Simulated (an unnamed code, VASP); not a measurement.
V: VASP beside the unnamed code

Contents of INCAR:

```
PREC = Accurate
ENCUT = 450
EDIFF = 1E-6
ISMEAR = -1
SIGMA = 0.05
LREAL = F
LASPH = T
NELM = 300
ALGO = Normal
ISIF = 2
LWAVE = F
LCHARG = T
ISPIN = 2
MAGMOM = 2
LORBIT = 11
LMAXMIX = 4
LDIPOL = T
IDIPOL = 3
DIPOL = 0.5 0.5 0.294
GGA = PE
LVHAR = T
LVACPOTAV = T
NBANDS = 16
GGA_COMPAT = F
NELMDL = -8
AMIX = 0.1
BMIX = 1E-4
AMIX_MAG = 0.4
BMIX_MAG = 1E-4
KPAR = 4
```

File KPOINTS:

```
Automatic mesh
0
Gamma
  11 11 1
```

File POSCAR:

```
V
1.0
    2.2955200000      0.0000000000      0.0000000000
    0.0000000000      2.2955200000      0.0000000000
    0.0000000000      0.0000000000     23.8000000000
V
1
Direct
    0.5000000000      0.5000000000      0.2941200000
```

File input.yaml:

```yaml
crystal:
  lattice:
    - [2.29552, 0.0, 0.0]
    - [0.0, 2.29552, 0.0]
    - [0.0, 0.0, 23.8]
  atoms:
    - { symbol: V, position: [0.5, 0.5, 0.29412], spin: 2.0 }
  periodic: [true, true, false]
kpoints:
  mp_grid: { grid: [11, 11, 1] }
scf:
  occupations: { method: fermi_dirac, width: 0.05 }
hamiltonian:
  xc: pbe
  pseudopotentials: { kind: all_electron, lapw: { basis_error: 0.002 } }
magnetization:
  spin_polarized: true
output:
  forces: true
  stress: true
  eigenvalues: true
```

Alike in both runs: functional PBE; k mesh 11 × 11 × 1; occupations fermi-dirac, width 0.05 eV; collinear spin.

```csv
,VASP,unnamed code
version,VASP 6.6.1,unnamed code
potentials or method,"VASP PAW PBE potentials, release 64 (V_sv), cutoff 450 eV","all-electron LAPW, scalar-relativistic"
task,single point,work function
```

```tsv
	VASP	unnamed code	unnamed code less VASP
gap on the k mesh at the Fermi level (eV)	none	none	-
net moment per atom (μB)	0.00	0.00	-0.002
```

A gap of «none» marks a metal or a gap that the smearing closes. The unnamed code ran all-electron here, and VASP with PAW potentials.

Time and hardware:

- unnamed code: 11 s of wall time on 2 threads of an Intel Xeon 6975P-C (Granite Rapids), started by `dft run input.yaml --threads 2 --pin off --max-ram 8192MiB --backend cpu --events-out ev --progress --plain --runs-dir out`.

Each run was timed once on a shared host, so it is rough. A time includes anything else that the run computed. The unnamed code was a development build. These times show the scale of the cost.
